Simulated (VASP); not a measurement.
# AlNi (Pm-3m) in VASP: notebook

The runs below take AlNi through elastic constants, with PBEsol, LDA.

All numbers are computed with VASP 6.6.1; they aren't measurements. Logs are shortened: lines on timing, memory, paths and dates and some standing lists are left out, and cuts for length are marked.

## 1. The cell of the first run

It takes space group Pm-3m (No. 221, cubic). The conventional cell has a = 2.881 Å, b = 2.881 Å, c = 2.881 Å, α = 90.00°, β = 90.00°, γ = 90.00°. Within 3.3 Å of Ni (site symmetry m-3m) lie 8 Al at 2.50 Å and 6 Ni at 2.88 Å. Al (site symmetry m-3m) has 8 Ni at 2.50 Å and 6 Al at 2.88 Å within 3.3 Å.

## 2. Elastic constants, PBEsol, collinear spin, ferromagnetic start

The input, INCAR:

```
SYSTEM = AlNi
  ALGO = Normal
  EDIFF = 1E-8
  ENCUT = 600
  GGA = PS
  IBRION = 6
  ISIF = 3
  ISMEAR = -1
  ISPIN = 2
  LASPH = .TRUE.
  LCHARG = .FALSE.
  LMAXMIX = 4
  LORBIT = 11
  LREAL = .FALSE.
  LWAVE = .FALSE.
  MAGMOM = 1 0
  NBANDS = 18
  NELM = 150
  NFREE = 2
  NSW = 1
  POTIM = 0.015
  PREC = Accurate
  SIGMA = 0.05
```

The input, KPOINTS:

```
k-points
0
G
  8 8 8
  0 0 0
```

The input, POSCAR:

```
AlNi
1.0
    2.8810000000      0.0000000000      0.0000000000
    0.0000000000      2.8810000000      0.0000000000
    0.0000000000      0.0000000000      2.8810000000
Ni Al
1 1
Direct
    0.5000000000      0.5000000000      0.5000000000
    0.0000000000      0.0000000000      0.0000000000
```

Potentials or basis: VASP PAW PBE potentials, release 64 (Ni, Al).

On the command line:

```bash
$ cat potpaw_PBE.64/Ni/POTCAR potpaw_PBE.64/Al/POTCAR > POTCAR
$ mpirun -np 1 vasp_std > vasp.out
```

OUTCAR:

```text
SYSTEM = AlNi
   EDIFF = 1E-8
   ENCUT = 600
   GGA = PS
   IBRION = 6
   ISIF = 3
   ISMEAR = -1
   ISPIN = 2
   LASPH = .TRUE.
   LORBIT = 11
   LREAL = .FALSE.
   NELM = 150
   NFREE = 2
   NSW = 1
   POTIM = 0.015
   PREC = Accurate

 ion  position               nearest neighbor table
   1  0.500  0.500  0.500-   2 2.50   2 2.50   2 2.50   2 2.50   2 2.50   2 2.50   2 2.50   2 2.50

   2  0.000  0.000  0.000-   1 2.50   1 2.50   1 2.50   1 2.50   1 2.50   1 2.50   1 2.50   1 2.50

  LATTYP: Found a simple cubic cell.
 ALAT       =     2.8810000000

  Lattice vectors:

 A1 = (   2.8810000000,   0.0000000000,   0.0000000000)
 A2 = (   0.0000000000,   2.8810000000,   0.0000000000)
 A3 = (   0.0000000000,   0.0000000000,   2.8810000000)

Analysis of symmetry for initial positions (statically):
=====================================================================
 Subroutine PRICEL returns:
 Original cell was already a primitive cell.

 Routine SETGRP: Setting up the symmetry group for a
 simple cubic supercell.

 Subroutine GETGRP returns: Found 48 space group operations
 (whereof 48 operations were pure point group operations)
 out of a pool of 48 trial point group operations.

The static configuration has the point symmetry O_h .

Analysis of symmetry for dynamics (positions and initial velocities):
=====================================================================
 Subroutine PRICEL returns:
 Original cell was already a primitive cell.

 Routine SETGRP: Setting up the symmetry group for a
 simple cubic supercell.

 Subroutine GETGRP returns: Found 48 space group operations
 (whereof 48 operations were pure point group operations)
 out of a pool of 48 trial point group operations.

The dynamic configuration has the point symmetry O_h .

Analysis of structural, dynamic, and magnetic symmetry:
=====================================================================
 Subroutine PRICEL returns:
 Original cell was already a primitive cell.

 Routine SETGRP: Setting up the symmetry group for a
 simple cubic supercell.

 Subroutine GETGRP returns: Found 48 space group operations
 (whereof 48 operations were pure point group operations)
 out of a pool of 48 trial point group operations.

The overall configuration has the point symmetry O_h .

 Subroutine INISYM returns: Found 48 space group operations
 (whereof 48 operations are pure point group operations),
 and found     1 'primitive' translations

----------------------------------------------------------------------------------------

                                     Primitive cell

  volume of cell :      23.9128

  direct lattice vectors                    reciprocal lattice vectors
     2.881000000  0.000000000  0.000000000     0.347101701  0.000000000  0.000000000
     0.000000000  2.881000000  0.000000000     0.000000000  0.347101701  0.000000000
     0.000000000  0.000000000  2.881000000     0.000000000  0.000000000  0.347101701

  length of vectors
     2.881000000  2.881000000  2.881000000     0.347101701  0.347101701  0.347101701

  position of ions in fractional coordinates (direct lattice)
     0.500000000  0.500000000  0.500000000
     0.000000000  0.000000000  0.000000000

  ion indices of the primitive-cell ions
   primitive index   ion index
                 1           1
                 2           2

----------------------------------------------------------------------------------------

 KPOINTS: k-points

Automatic generation of k-mesh.
 Grid dimensions read from file:
 generate k-points for:    8    8    8

 Generating k-lattice:

  Cartesian coordinates                     Fractional coordinates (reciprocal lattice)
     0.043387713  0.000000000  0.000000000     0.125000000  0.000000000  0.000000000
     0.000000000  0.043387713  0.000000000     0.000000000  0.125000000  0.000000000
     0.000000000  0.000000000  0.043387713     0.000000000  0.000000000  0.125000000

  Length of vectors
     0.043387713  0.043387713  0.043387713

  Shift w.r.t. Gamma in fractional coordinates (k-lattice)
     0.000000000  0.000000000  0.000000000

 Subroutine IBZKPT returns following result:
 ===========================================

 Found     35 irreducible k-points:

 Following reciprocal coordinates:
            Coordinates               Weight
  0.000000  0.000000  0.000000      1.000000
  0.125000  0.000000  0.000000      6.000000
  0.250000  0.000000  0.000000      6.000000
  0.375000  0.000000  0.000000      6.000000
[... 65 lines left out ...]
   LHFCALC =     F    Hartree Fock is set to
   AEXX    =    0.0000 exact exchange contribution
   IVDW    =     0    specifies the selected vdW correction
   LEPSILON=     F    determine dielectric tensor
   LRPA    =     F    only Hartree local field effects (RPA)
 finite differences with symmetry
 spin polarized calculation
  energy-cutoff  :      600.00
  volume of cell :       23.91
 maximum number of plane-waves:       840
 NGX is ok and might be reduce to    24
   NGX = 11   NGY = 11   NGZ = 11

--------------------------------------- Ionic step        1  -------------------------------------------

 number of electron      13.0000015 magnetization       0.0000075

 number of electron      13.0000015 magnetization      -0.0000533

 Free energy of the ion-electron system (eV)
  ---------------------------------------------------
  ext. energy  EPLUGINS =         0.00000000
  ---------------------------------------------------
  free energy    TOTEN  =       -11.58117701 eV

  energy without entropy =      -11.57125668  energy(sigma->0) =      -11.57621684

------------------------ aborting loop because EDIFF is reached ----------------------------------------

  FORCE on cell =-STRESS in cart. coord.  units (eV):
  Direction    XX          YY          ZZ          XY          YZ          ZX
  --------------------------------------------------------------------------------------
  -------------------------------------------------------------------------------------
  Total       -0.4504163     -0.4504163     -0.4504163     -0.0000000     -0.0000000      0.0000000
  in kB      -30.1783068    -30.1783068    -30.1783068     -0.0000000     -0.0000000      0.0000000
  external PRESSURE =     -30.1783068 kB  Pullay stress =       0.0000000 kB
[... 93 lines left out ...]
  FREE ENERGIE OF THE ION-ELECTRON SYSTEM (eV)
  ---------------------------------------------------
  free  energy   TOTEN  =       -11.5846192483 eV

  energy  without entropy=      -11.5746611179  energy(sigma->0) =      -11.57964018

 E-fermi :  10.0226     XC(G=0): -12.2396

 val. band max:        9.9409983274   @ k =   0.2500   0.0000   0.3750
 cond. band min:      10.0306253372   @ k =   0.3750   0.2500   0.1250
 fundamental gap:      0.0896270097
 Fermi energy:        10.0225680016

 spin component 1

 k-point     1 :       0.0000    0.0000    0.0000
  band No.  band energies     occupation
      1      -1.1445      1.00000
      2       6.7829      1.00000
      3       6.7865      1.00000
      4       8.4951      1.00000
      5       8.5340      1.00000
      6       8.5340      1.00000
[... 1001 lines left out ...]
     17      33.9667      0.00000
     18      37.4301      0.00000

 [... further k-points ...]

[... ionic steps 4 to 14 ...]

--------------------------------------- Ionic step       15  -------------------------------------------

 number of electron      13.0000009 magnetization      -0.0000000

 number of electron      13.0000009 magnetization       0.0000000
[... 73 lines left out ...]
 number of electron      13.0000015 magnetization      -0.0000001

 number of electron      13.0000015 magnetization       0.0000000

 Free energy of the ion-electron system (eV)
  ---------------------------------------------------
  ext. energy  EPLUGINS =         0.00000000
  ---------------------------------------------------
  free energy    TOTEN  =       -11.58052169 eV

  energy without entropy =      -11.57059900  energy(sigma->0) =      -11.57556035

 E-fermi :   9.8240     XC(G=0): -12.1660

 val. band max:        9.7195705854   @ k =   0.1250   0.3750   0.3750
 cond. band min:       9.8663993594   @ k =   0.2500   0.1250   0.3750
 fundamental gap:      0.1468287739
 Fermi energy:         9.8239880195

 spin component 1

 k-point     1 :       0.0000    0.0000    0.0000
  band No.  band energies     occupation
      1      -1.2336      1.00000
      2       6.6579      1.00000
      3       6.6581      1.00000
      4       8.3510      1.00000
      5       8.3513      1.00000
      6       8.3513      1.00000
[... 1032 lines left out ...]
  FREE ENERGIE OF THE ION-ELECTRON SYSTEM (eV)
  ---------------------------------------------------
  free  energy   TOTEN  =       -11.5805216937 eV

  energy  without entropy=      -11.5705990048  energy(sigma->0) =      -11.57556035

 INTERNAL STRAIN TENSORS FROM STRAINED CELLS
 ============================================

 INTERNAL STRAIN TENSOR FOR ION    1 for displacements in x,y,z  (eV/Angst):
          X           Y           Z          XY          YZ          ZX
  --------------------------------------------------------------------------------
  x     0.00000     0.00000     0.00000     0.00000     0.00000     0.00000
  y     0.00000     0.00000     0.00000     0.00000     0.00000     0.00000
  z     0.00000     0.00000     0.00000     0.00000     0.00000     0.00000

 INTERNAL STRAIN TENSORS FROM DISPLACED ATOMS
 ============================================

 INTERNAL STRAIN TENSOR FOR ION    1 for displacements in x,y,z  (eV/Angst):
          X           Y           Z          XY          YZ          ZX
  --------------------------------------------------------------------------------
  x     0.00000     0.00000     0.00000     0.00000     0.00000     0.00000
  y     0.00000     0.00000     0.00000     0.00000     0.00000     0.00000
  z     0.00000     0.00000     0.00000     0.00000     0.00000     0.00000

 INTERNAL STRAIN TENSOR FOR ION    2 for displacements in x,y,z  (eV/Angst):
          X           Y           Z          XY          YZ          ZX
  --------------------------------------------------------------------------------
  x     0.00000     0.00000     0.00000     0.00000     0.00000     0.00000
  y     0.00000     0.00000     0.00000     0.00000     0.00000     0.00000
  z     0.00000     0.00000     0.00000     0.00000     0.00000     0.00000

 Eigenvectors and eigenvalues of the dynamical matrix
 ----------------------------------------------------

   1 f  =    8.778633 THz    55.157780 2PiTHz  292.823688 cm-1    36.305494 meV
             X         Y         Z           dx          dy          dz
      1.440500  1.440500  1.440500     0.164637   -0.536761   -0.011692
      0.000000  0.000000  0.000000    -0.242584    0.790887    0.017227
[... 21 lines left out ...]
   6 f/i=    0.003943 THz     0.024772 2PiTHz    0.131510 cm-1     0.016305 meV
             X         Y         Z           dx          dy          dz
      1.440500  1.440500  1.440500    -0.815759    0.137652   -0.015322
      0.000000  0.000000  0.000000    -0.553641    0.093422   -0.010399

--------------------------------------------------------------------------------------------------------

 ELASTIC MODULI CONTR FROM IONIC RELAXATION (kBar)
 Direction    XX          YY          ZZ          XY          YZ          ZX
 --------------------------------------------------------------------------------
 XX           0.0000      0.0000      0.0000      0.0000      0.0000      0.0000
 YY           0.0000      0.0000      0.0000      0.0000      0.0000      0.0000
 ZZ           0.0000      0.0000      0.0000      0.0000      0.0000      0.0000
 XY           0.0000      0.0000      0.0000      0.0000      0.0000      0.0000
 YZ           0.0000      0.0000      0.0000      0.0000      0.0000      0.0000
 ZX           0.0000      0.0000      0.0000      0.0000      0.0000      0.0000
 --------------------------------------------------------------------------------

 TOTAL ELASTIC MODULI (kBar)
 Direction    XX          YY          ZZ          XY          YZ          ZX
 --------------------------------------------------------------------------------
 XX        1919.5648   1478.6970   1478.6970     -0.0000      0.0000      0.0000
 YY        1478.6970   1919.5648   1478.6970      0.0000     -0.0000      0.0000
 ZZ        1478.6970   1478.6970   1919.5648     -0.0000      0.0000     -0.0000
 XY          -0.0000      0.0000     -0.0000   1227.6043      0.0000      0.0000
 YZ           0.0000     -0.0000      0.0000      0.0000   1227.6043      0.0000
 ZX           0.0000      0.0000     -0.0000      0.0000      0.0000   1227.6043
 --------------------------------------------------------------------------------

 total charge

# of ion       s       p       d       tot
------------------------------------------
    1        0.479   0.519   8.478   9.476
    2        0.383   0.414   0.000   0.797
--------------------------------------------------
tot          0.861   0.934   8.478  10.273

 magnetization (x)

# of ion       s       p       d       tot
------------------------------------------
    1       -0.000   0.000  -0.000  -0.000
    2        0.000   0.000   0.000   0.000
--------------------------------------------------
tot          0.000   0.000  -0.000  -0.000
```

Run time: 9.2 min. Hardware: 1 thread of Intel Xeon 6975P-C, shared host; peak memory 0.37 GiB.

What came out:

| Item | Value |
| --- | --- |
| Net moment | 0.00 μB per cell |
| Valence electrons inside the program's atomic spheres | Ni 9.48; Al 0.80 |
| Elastic constants C11, C12, C44 | 189, 145, 123 GPa |
| Voigt bulk modulus | 160 GPa |
| Highest phonon frequency at Γ, LO-TO splitting left out | 293 cm⁻¹ |

Phonon frequencies in cm⁻¹ (negative: imaginary):
```
              q point        frequencies
(0.000, 0.000, 0.000)  0 0 0 293 293 293
```

Elastic tensor in Voigt notation (GPa, in the Cartesian axes of the cell as first typed):
```
189 145 145   0   0   0
145 189 145   0   0   0
145 145 189   0   0   0
  0   0   0 123   0   0
  0   0   0   0 123   0
  0   0   0   0   0 123
```

Clamped-ion elastic tensor (GPa):
```
189 145 145   0   0   0
145 189 145   0   0   0
145 145 189   0   0   0
  0   0   0 123   0   0
  0   0   0   0 123   0
  0   0   0   0   0 123
```

Pressure term: the cell is under a tension of 3.0 GPa (a pressure of −3.0 GPa), the mean of the first three numbers on OUTCAR's first "in kB" line. By the convention of its IBRION = 6 tables, VASP leaves the pressure out of the nine constants of the upper-left block (C11, C12, …, C33). The slopes of stress against strain, which give the moduli and decide stability, include it. So 3.0 GPa was taken from those nine, and the others, such as C44, are unchanged. That makes C11 189 GPa in place of 192, and the Voigt bulk modulus 160 GPa in place of 163. The table in the OUTCAR excerpt is as VASP printed it.

Caveat: the cell is under stress, which shifts elastic constants; the PAW data sets were made with another functional, which shifts forces and pressure a little.

## 3. Elastic constants, LDA, collinear spin, ferromagnetic start

The input, INCAR:

```
PREC = Accurate
ENCUT = 600
EDIFF = 1E-8
ISMEAR = -1
SIGMA = 0.05
LREAL = False
LASPH = True
NELM = 150
ALGO = Normal
ISIF = 3
LWAVE = False
LCHARG = True
ISPIN = 2
MAGMOM = 1 0
LORBIT = 11
LMAXMIX = 4
GGA = CA
IBRION = 6
NFREE = 2
POTIM = 0.015
NSW = 1
```

The input, KPOINTS:

```
regular mesh
0
Gamma
  7 7 7
```

POSCAR is that of step 2.

Potentials or basis: VASP PAW LDA potentials, release 64 (Ni, Al).

On the command line:

```bash
$ cat potpaw_LDA.64/Ni/POTCAR potpaw_LDA.64/Al/POTCAR > POTCAR
$ mpirun -np 1 vasp_std > vasp.out
```

OUTCAR:

```text
PREC = Accurate
   ENCUT = 600
   EDIFF = 1E-8
   ISMEAR = -1
   LREAL = False
   LASPH = True
   NELM = 150
   ISIF = 3
   ISPIN = 2
   LORBIT = 11
   GGA = CA
   IBRION = 6
   NFREE = 2
   POTIM = 0.015
   NSW = 1

 ion  position               nearest neighbor table
   1  0.500  0.500  0.500-   2 2.50   2 2.50   2 2.50   2 2.50   2 2.50   2 2.50   2 2.50   2 2.50

   2  0.000  0.000  0.000-   1 2.50   1 2.50   1 2.50   1 2.50   1 2.50   1 2.50   1 2.50   1 2.50

  LATTYP: Found a simple cubic cell.
 ALAT       =     2.8810000000

  Lattice vectors:

 A1 = (   2.8810000000,   0.0000000000,   0.0000000000)
 A2 = (   0.0000000000,   2.8810000000,   0.0000000000)
 A3 = (   0.0000000000,   0.0000000000,   2.8810000000)

Analysis of symmetry for initial positions (statically):
[... 1818 lines left out ...]
  z     0.00000     0.00000     0.00000     0.00000     0.00000     0.00000

 Eigenvectors and eigenvalues of the dynamical matrix
 ----------------------------------------------------

   1 f  =    8.322527 THz    52.291977 2PiTHz  277.609605 cm-1    34.419189 meV
             X         Y         Z           dx          dy          dz
      1.440500  1.440500  1.440500     0.000000   -0.561752    0.000000
      0.000000  0.000000  0.000000    -0.000000    0.827306    0.000000
[... 21 lines left out ...]
   6 f/i=    0.005624 THz     0.035339 2PiTHz    0.187608 cm-1     0.023260 meV
             X         Y         Z           dx          dy          dz
      1.440500  1.440500  1.440500    -0.634308   -0.531119    0.000000
      0.000000  0.000000  0.000000    -0.430704   -0.360637    0.000000

--------------------------------------------------------------------------------------------------------

 ELASTIC MODULI CONTR FROM IONIC RELAXATION (kBar)
 Direction    XX          YY          ZZ          XY          YZ          ZX
 --------------------------------------------------------------------------------
 XX           0.0000      0.0000      0.0000      0.0000      0.0000      0.0000
 YY           0.0000      0.0000      0.0000      0.0000      0.0000      0.0000
 ZZ           0.0000      0.0000      0.0000      0.0000      0.0000      0.0000
 XY           0.0000      0.0000      0.0000      0.0000      0.0000      0.0000
 YZ           0.0000      0.0000      0.0000      0.0000      0.0000      0.0000
 ZX           0.0000      0.0000      0.0000      0.0000      0.0000      0.0000
 --------------------------------------------------------------------------------

 TOTAL ELASTIC MODULI (kBar)
 Direction    XX          YY          ZZ          XY          YZ          ZX
 --------------------------------------------------------------------------------
 XX        2222.1575   1233.9617   1233.9617      0.0000     -0.0000      0.0000
 YY        1233.9617   2222.1575   1233.9617      0.0000      0.0000      0.0000
 ZZ        1233.9617   1233.9617   2222.1575     -0.0000      0.0000      0.0000
 XY           0.0000      0.0000     -0.0000    993.7180      0.0000      0.0000
 YZ          -0.0000      0.0000      0.0000      0.0000    993.7180      0.0000
 ZX           0.0000      0.0000      0.0000      0.0000      0.0000    993.7180
 --------------------------------------------------------------------------------

 total charge

# of ion       s       p       d       tot
------------------------------------------
    1        0.481   0.513   8.501   9.495
    2        0.390   0.417   0.000   0.806
--------------------------------------------------
tot          0.870   0.930   8.501  10.301

 magnetization (x)

# of ion       s       p       d       tot
------------------------------------------
    1        0.000   0.000   0.000   0.000
    2       -0.000   0.000   0.000  -0.000
--------------------------------------------------
tot          0.000   0.000   0.000   0.000
```

It took 3.3 min on 1 thread of AMD EPYC 9R45 (Zen 5), shared host; peak memory 0.19 GiB.

What came out:

* Net moment: 0.00 μB per cell
* Valence electrons inside the program's atomic spheres: Ni 9.49; Al 0.81
* Elastic constants C11, C12, C44: 214, 115, 99 GPa
* Voigt bulk modulus: 148 GPa
* Highest phonon frequency at Γ, LO-TO splitting left out: 278 cm⁻¹

Phonon frequencies in cm⁻¹ (negative: imaginary):
```csv
q point,frequencies
"(0.000, 0.000, 0.000)",0 0 0 278 278 278
```

Elastic tensor in Voigt notation (GPa, in the Cartesian axes of the cell as first typed):
```
214 115 115   0   0   0
115 214 115   0   0   0
115 115 214   0   0   0
  0   0   0  99   0   0
  0   0   0   0  99   0
  0   0   0   0   0  99
```

Clamped-ion elastic tensor (GPa):
```
214 115 115   0   0   0
115 214 115   0   0   0
115 115 214   0   0   0
  0   0   0  99   0   0
  0   0   0   0  99   0
  0   0   0   0   0  99
```

Pressure term: here the cell is under a tension of 8.3 GPa (a pressure of −8.3 GPa), so 8.3 GPa was taken from the nine constants of the upper-left block (C11, C12, …, C33). That makes C11 214 GPa in place of 222, and the Voigt bulk modulus 148 GPa in place of 156. The table in the OUTCAR excerpt is as VASP printed it.

Caveat: the cell is under stress, which shifts elastic constants.
